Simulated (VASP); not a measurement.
# Nd2Hf2F (P6/mmm) in VASP: relaxation of cell and atoms with PBE

Aim: the relaxation of cell and atoms of Nd2Hf2F with PBE.

Everything below comes from runs of VASP 6.6.1. Logs are shortened: lines on timing, memory, paths and dates and some standing lists are left out, and cuts for length are marked.

### 1 The cell of the first run

The structure is hexagonal, space group P6/mmm (No. 191). Conventional cell: a = 5.192 Å, b = 5.192 Å, c = 6.107 Å, α = 90.00°, β = 90.00°, γ = 120.00°. Nd (site symmetry -6m2) has 3 Nd at 3.00 Å and 2 Hf at 3.05 Å within 3.9 Å. Within 3.9 Å of Hf (site symmetry -6m2) lie 3 F at 3.00 Å and 3 Hf at 3.00 Å and 2 Nd at 3.05 Å. Within 3.9 Å of F (site symmetry 6/mmm) lie 6 Hf at 3.00 Å.

The cell was generated, and may not be a known phase.

### 2 Relaxation of cell and atoms, PBE

INCAR reads:

```
SYSTEM = Nd2Hf2F
ALGO = Normal
EDIFF = 1E-7
EDIFFG = -0.01
ENCUT = 600
GGA = PE
GGA_COMPAT = .False.
IBRION = 2
ISIF = 3
ISMEAR = 0
LASPH = .True.
LCHARG = .False.
LMAXMIX = 6
LREAL = .False.
LWAVE = .False.
NELM = 200
NELMIN = 4
NSW = 100
PREC = Accurate
SIGMA = 0.1
```

KPOINTS reads:

```
k-points
0
Gamma
  12 12 6
  0 0 0
```

POSCAR reads:

```
Nd2Hf2F
1.0
    5.1921727768      0.0000000000      0.0000000000
   -2.5960863884      4.4965535256      0.0000000000
    0.0000000000      0.0000000000      6.1067112517
Nd Hf F
2 2 1
Direct
    0.3333333333      0.6666666667      0.5000000000
    0.6666666667      0.3333333333      0.5000000000
    0.3333333333      0.6666666667      0.0000000000
    0.6666666667      0.3333333333      0.0000000000
    0.0000000000      0.0000000000      0.0000000000
```

Potentials or basis: VASP PAW PBE potentials, release 64 (Nd_3, Hf_pv, F), 4f in core.

The run is started by

```
cat potpaw_PBE.64/Nd_3/POTCAR potpaw_PBE.64/Hf_pv/POTCAR potpaw_PBE.64/F/POTCAR > POTCAR
mpirun -np 1 vasp_std > vasp.out
```

OUTCAR:

```text
SYSTEM = Nd2Hf2F
   EDIFF = 1E-7
   EDIFFG = -0.01
   ENCUT = 600
   GGA = PE
   IBRION = 2
   ISIF = 3
   ISMEAR = 0
   LASPH = .True.
   LREAL = .False.
   NELM = 200
   NELMIN = 4
   NSW = 100
   PREC = Accurate

 ion  position               nearest neighbor table
   1  0.333  0.667  0.500-   2 3.00   2 3.00   2 3.00   3 3.05   3 3.05
   2  0.667  0.333  0.500-   1 3.00   1 3.00   1 3.00   4 3.05   4 3.05
   3  0.333  0.667  0.000-   4 3.00   4 3.00   4 3.00   1 3.05   1 3.05
   4  0.667  0.333  0.000-   3 3.00   3 3.00   3 3.00   2 3.05   2 3.05
   5  0.000  0.000  0.000-

  LATTYP: Found a hexagonal cell.
 ALAT       =     5.1921727768
 C/A-ratio  =     1.1761379126

  Lattice vectors:

 A1 = (   5.1921727768,   0.0000000000,   0.0000000000)
 A2 = (  -2.5960863884,   4.4965535256,   0.0000000000)
 A3 = (   0.0000000000,   0.0000000000,   6.1067112517)

Analysis of symmetry for initial positions (statically):
=====================================================================
 Subroutine PRICEL returns:
 Original cell was already a primitive cell.

 Routine SETGRP: Setting up the symmetry group for a
 hexagonal supercell.

 Subroutine GETGRP returns: Found 24 space group operations
 (whereof 24 operations were pure point group operations)
 out of a pool of 24 trial point group operations.

The static configuration has the point symmetry D_6h.

Analysis of symmetry for dynamics (positions and initial velocities):
=====================================================================
 Subroutine PRICEL returns:
 Original cell was already a primitive cell.

 Routine SETGRP: Setting up the symmetry group for a
 hexagonal supercell.

 Subroutine GETGRP returns: Found 24 space group operations
 (whereof 24 operations were pure point group operations)
 out of a pool of 24 trial point group operations.

The dynamic configuration has the point symmetry D_6h.

 Subroutine INISYM returns: Found 24 space group operations
 (whereof 24 operations are pure point group operations),
 and found     1 'primitive' translations

----------------------------------------------------------------------------------------

                                     Primitive cell

  volume of cell :     142.5727

  direct lattice vectors                    reciprocal lattice vectors
     5.192172777  0.000000000  0.000000000     0.192597597  0.111196274  0.000000000
    -2.596086388  4.496553526  0.000000000     0.000000000  0.222392549  0.000000000
     0.000000000  0.000000000  6.106711252     0.000000000  0.000000000  0.163754263

  length of vectors
     5.192172777  5.192172777  6.106711252     0.222392549  0.222392549  0.163754263

  position of ions in fractional coordinates (direct lattice)
     0.333333333  0.666666667  0.500000000
     0.666666667  0.333333333  0.500000000
     0.333333333  0.666666667  0.000000000
     0.666666667  0.333333333  0.000000000
     0.000000000  0.000000000  0.000000000

  ion indices of the primitive-cell ions
   primitive index   ion index
                 1           1
                 2           2
                 3           3
                 4           4
                 5           5

----------------------------------------------------------------------------------------

 KPOINTS: k-points

Automatic generation of k-mesh.
 Grid dimensions read from file:
 generate k-points for:   12   12    6

 Generating k-lattice:

  Cartesian coordinates                     Fractional coordinates (reciprocal lattice)
     0.016049800  0.009266356  0.000000000     0.083333333 -0.000000000  0.000000000
     0.000000000  0.018532712  0.000000000     0.000000000  0.083333333  0.000000000
     0.000000000  0.000000000  0.027292377     0.000000000  0.000000000  0.166666667

  Length of vectors
     0.018532712  0.018532712  0.027292377

  Shift w.r.t. Gamma in fractional coordinates (k-lattice)
     0.000000000  0.000000000  0.000000000

 Subroutine IBZKPT returns following result:
 ===========================================

 Found     76 irreducible k-points:

 Following reciprocal coordinates:
            Coordinates               Weight
  0.000000  0.000000  0.000000      1.000000
  0.083333 -0.000000  0.000000      6.000000
  0.166667 -0.000000  0.000000      6.000000
  0.250000  0.000000  0.000000      6.000000
  0.333333 -0.000000  0.000000      6.000000
  0.416667 -0.000000  0.000000      6.000000
[... 16 lines left out ...]
  0.250000  0.000000  0.166667     12.000000
  0.333333 -0.000000  0.166667     12.000000
 [... further k-points ...]
   k-points           NKPTS =     76   k-points in BZ     NKDIM =     76   number of bands    NBANDS=     29
   number of dos      NEDOS =    301   number of ions     NIONS =      5
   total plane-waves  NPLWV =  88200
   dimension x,y,z NGX =    42 NGY =   42 NGZ =   50
   dimension x,y,z NGXF=    84 NGYF=   84 NGZF=  100
   ions per type =               2   2   1
   NGX,Y,Z   is equivalent  to a cutoff of  13.45, 13.45, 13.61 a.u.
   NGXF,Y,Z  is equivalent  to a cutoff of  26.90, 26.90, 27.22 a.u.
 SYSTEM =  Nd2Hf2F
   PREC   = accura    normal or accurate (medium, high low for compatibility)
   ISTART =      0    job   : 0-new  1-cont  2-samecut
   ICHARG =      2    charge: 1-file 2-atom 10-const
   ISPIN  =      1    spin polarized calculation?
   LNONCOLLINEAR =      F non collinear calculations
   LSORBIT =      F    spin-orbit coupling
   LASPH  =      T    aspherical Exc in radial PAW
   ENCUT  =  600.0 eV  44.10 Ry    6.64 a.u.  10.37 10.37 12.20*2*pi/ulx,y,z
   NELM   =    200;   NELMIN=  4; NELMDL= -5     # of ELM steps
   EDIFF  = 0.1E-06   stopping-criterion for ELM
   LREAL  =      F    real-space projection
   EDIFFG = -.1E-01   stopping-criterion for IOM
   NSW    =    100    number of steps for IOM
   IBRION =      2    ionic relax: 0-MD 1-quasi-New 2-CG
   NFREE  =      1    steps in history (QN), initial steepest desc. (CG)
   ISIF   =      3    stress and relaxation
   ISYM   =      2    0-nonsym 1-usesym 2-fastsym
   POTIM  = 0.5000    time-step for ionic-motion
   TEBEG  =    0.0;   TEEND  =   0.0 temperature during run
   PSTRESS=    0.0 pullay stress
   NELECT =      49.0000    total number of electrons
   NUPDOWN=      -1.0000    fix difference up-down
   EMIN   =  10.00;   EMAX   =-10.00  energy-range for DOS
   EFERMI =   0.00;   METHOD = LEGACY
   ISMEAR =     0;   SIGMA  =   0.10  broadening in eV -4-tet -1-fermi 0-gaus
   EFERMI_NEDOS =   21; number of points for ismear=-14 and -15
   IALGO  =     38    algorithm
   IMIX   =      4    mixing-type and parameters
     AMIX     =   0.40;   BMIX     =  1.00
     AMIX_MAG =   1.60;   BMIX_MAG =  1.00
  volume/ion in A,a.u.               =      28.51       192.43
  Fermi-wavevector in a.u.,A,eV,Ry     =   1.146731  2.167007 17.891542  1.314991
  Thomas-Fermi vector in A             =   2.283414
   LORBIT       =      0    0 simple, 1 ext, 2 COOP (PROOUT), +10 PAW based schemes
   GGA     = PE    functional components
   LHFCALC =     F    Hartree Fock is set to
   AEXX    =    0.0000 exact exchange contribution
   IVDW    =     0    specifies the selected vdW correction
   LEPSILON=     F    determine dielectric tensor
   LRPA    =     F    only Hartree local field effects (RPA)
 conjugate gradient relaxation of ions
 non-spin polarized calculation
 Gauss-broadening in eV      SIGMA  =   0.10
  energy-cutoff  :      600.00
  volume of cell :      142.57
 maximum number of plane-waves:      4812
 NGX is ok and might be reduce to    42
   NGX = 21   NGY = 21   NGZ = 25

--------------------------------------- Ionic step        1  -------------------------------------------

 number of electron      48.9999997 magnetization

 Free energy of the ion-electron system (eV)
  ---------------------------------------------------
  ext. energy  EPLUGINS =         0.00000000
  ---------------------------------------------------
  free energy    TOTEN  =       -27.74699922 eV

  energy without entropy =      -27.69583217  energy(sigma->0) =      -27.72141570

------------------------ aborting loop because EDIFF is reached ----------------------------------------

  FORCE on cell =-STRESS in cart. coord.  units (eV):
  Direction    XX          YY          ZZ          XY          YZ          ZX
  --------------------------------------------------------------------------------------
  -------------------------------------------------------------------------------------
  Total       -0.1667731     -0.1667731      0.0262073      0.0000000      0.0000000     -0.0000000
  in kB       -1.8741322     -1.8741322      0.2945079      0.0000000      0.0000000     -0.0000000
  external PRESSURE =      -1.1512521 kB  Pullay stress =       0.0000000 kB

 VOLUME and BASIS-vectors are now :
 -----------------------------------------------------------------------------
  energy-cutoff  :      600.00
  volume of cell :      142.57
      direct lattice vectors                 reciprocal lattice vectors
     5.192172777  0.000000000  0.000000000     0.192597597  0.111196274  0.000000000
    -2.596086388  4.496553526  0.000000000     0.000000000  0.222392549  0.000000000
     0.000000000  0.000000000  6.106711252     0.000000000  0.000000000  0.163754263

 POSITION                                       TOTAL-FORCE (eV/Angst)
 -----------------------------------------------------------------------------------
     -0.00000      2.99770      3.05336         0.000000      0.000000      0.000000
      2.59609      1.49885      3.05336        -0.000000      0.000000      0.000000
     -0.00000      2.99770      0.00000         0.000000     -0.000000     -0.000000
      2.59609      1.49885      0.00000        -0.000000      0.000000      0.000000
      0.00000      0.00000      0.00000        -0.000000      0.000000      0.000000
 -----------------------------------------------------------------------------------
    total drift:                               -0.000000      0.000000      0.000000

  FREE ENERGIE OF THE ION-ELECTRON SYSTEM (eV)
  ---------------------------------------------------
  free  energy   TOTEN  =       -27.7469992248 eV

  energy  without entropy=      -27.6958321742  energy(sigma->0) =      -27.72141570

--------------------------------------- Ionic step        2  -------------------------------------------

 number of electron      48.9999997 magnetization

 Free energy of the ion-electron system (eV)
  ---------------------------------------------------
  ext. energy  EPLUGINS =         0.00000000
  ---------------------------------------------------
  free energy    TOTEN  =       -27.74733909 eV

  energy without entropy =      -27.69637737  energy(sigma->0) =      -27.72185823

 E-fermi :   2.5545     XC(G=0):  -9.5304

 val. band max:        2.5514917598   @ k =   0.0000   0.0000   0.1667
 cond. band min:       2.5561121397   @ k =   0.2500   0.2500   0.0000
 fundamental gap:      0.0046203799
 Fermi energy:         2.5544897286

 k-point     1 :       0.0000    0.0000    0.0000
  band No.  band energies     occupation
      1     -35.5326      2.00000
      2     -34.9706      2.00000
      3     -28.6641      2.00000
      4     -28.6641      2.00000
      5     -28.4762      2.00000
      6     -28.3602      2.00000
[... 21 lines left out ...]
     28       3.8280      0.00000
     29       4.0885      0.00000

 k-point     2 :       0.0833   -0.0000    0.0000
  band No.  band energies     occupation
      1     -35.5246      2.00000
      2     -34.9796      2.00000
      3     -28.6667      2.00000
      4     -28.6584      2.00000
      5     -28.4745      2.00000
      6     -28.3620      2.00000
[... 696 lines left out ...]
 k-point    24 :       0.3333   -0.0000    0.1667
  band No.  band energies     occupation
      1     -35.4201      2.00000
      2     -35.0960      2.00000
      3     -28.6909      2.00000
      4     -28.5885      2.00000
      5     -28.4471      2.00000
      6     -28.3805      2.00000
[... 21 lines left out ...]
     28       3.3045      0.00000
     29       3.4953      0.00000

 [... further k-points ...]

------------------------ aborting loop because EDIFF is reached ----------------------------------------

  FORCE on cell =-STRESS in cart. coord.  units (eV):
  Direction    XX          YY          ZZ          XY          YZ          ZX
  --------------------------------------------------------------------------------------
  -------------------------------------------------------------------------------------
  Total       -0.0388401     -0.0388401      0.0475057      0.0000000      0.0000000      0.0000000
  in kB       -0.4377679     -0.4377679      0.5354374      0.0000000      0.0000000      0.0000000
  external PRESSURE =      -0.1133661 kB  Pullay stress =       0.0000000 kB

 VOLUME and BASIS-vectors are now :
 -----------------------------------------------------------------------------
  energy-cutoff  :      600.00
  volume of cell :      142.15
      direct lattice vectors                 reciprocal lattice vectors
     5.183817973  0.000000000 -0.000000000     0.192908008  0.111375490  0.000000000
    -2.591908987  4.489318053  0.000000000     0.000000000  0.222750981  0.000000000
     0.000000000  0.000000000  6.108255408     0.000000000  0.000000000  0.163712866

 POSITION                                       TOTAL-FORCE (eV/Angst)
 -----------------------------------------------------------------------------------
     -0.00000      2.99288      3.05413        -0.000000      0.000000     -0.000000
      2.59191      1.49644      3.05413         0.000000      0.000000      0.000000
     -0.00000      2.99288      6.10826        -0.000000      0.000000      0.000000
      2.59191      1.49644     -0.00000         0.000000      0.000000     -0.000000
      5.18382      0.00000     -0.00000        -0.000000      0.000000      0.000000
 -----------------------------------------------------------------------------------
    total drift:                                0.000000      0.000000     -0.000000

  FREE ENERGIE OF THE ION-ELECTRON SYSTEM (eV)
  ---------------------------------------------------
  free  energy   TOTEN  =       -27.7473390887 eV

  energy  without entropy=      -27.6963773690  energy(sigma->0) =      -27.72185823

 reached required accuracy - stopping structural energy minimisation
```

Wall time 5.3 min (1 thread of Intel Xeon 6975P-C (Granite Rapids), shared host); peak memory 0.56 GiB.

Results:

```
Free energy                           : -27.7473 eV
Relaxed volume                        : 28.43 Å³/atom
Relaxed cell                          : a = 5.184 Å, b = 5.184 Å, c = 6.108 Å, α = 90.00°, β = 90.00°, γ = 120.00°
Space group after relaxing (to 0.1 Å) : P6/mmm (No. 191)
Energy gained by relaxing             : 0.1 meV/atom
Ionic steps                           : 2
Pressure after relaxing               : 0.0 GPa
Band gap on the k mesh                : zero (an odd number of electrons rules out a gap without spin polarisation)
```

Step by step:
```
step  energy change (eV)  largest force (eV/Å)  pressure (GPa)  volume (Å³)
   1              0.0000                0.0000           -0.12       142.57
   2             -0.0003                0.0000           -0.01       142.15
```

Final structure:
```yaml
crystal:
  lattice:
    - [5.18382, 0.00000, 0.00000]
    - [-2.59191, 4.48932, 0.00000]
    - [0.00000, 0.00000, 6.10826]
  atoms:
    - { symbol: Nd, position: [0.33333, 0.66667, 0.50000] }
    - { symbol: Nd, position: [0.66667, 0.33333, 0.50000] }
    - { symbol: Hf, position: [0.33333, 0.66667, 0.00000] }
    - { symbol: Hf, position: [0.66667, 0.33333, 0.00000] }
    - { symbol: F, position: [0.00000, 0.00000, 0.00000] }
```

Levels at points of the mesh, in eV from the Fermi level:
| k point | band 21 | band 22 | band 23 | band 24 | band 25 | band 26 | band 27 | band 28 |
| --- | --- | --- | --- | --- | --- | --- | --- | --- |
| (0.00, 0.00, 0.00) | -1.33 | -1.10 | -0.59 | -0.36 | 0.71 | 0.71 | 1.27 | 1.27 |
| (0.50, 0.00, 0.00) | -1.79 | -1.08 | -1.07 | -0.15 | 0.05 | 0.13 | 0.28 | 0.67 |
| (0.00, 0.00, 0.50) | -0.37 | -0.37 | 0.13 | 0.17 | 0.17 | 1.00 | 1.22 | 1.22 |
| (0.50, 0.00, 0.50) | -0.73 | -0.64 | -0.40 | -0.25 | -0.18 | -0.14 | 0.23 | 0.73 |

Caveat: spin-orbit coupling is left out, which moves the levels of the heavy elements; the 4f electrons are frozen in the core, so they carry no moment and show no levels; the run has no spin polarisation. Spin polarisation is off, so any magnetic state and its effect on volume and gap are missing.
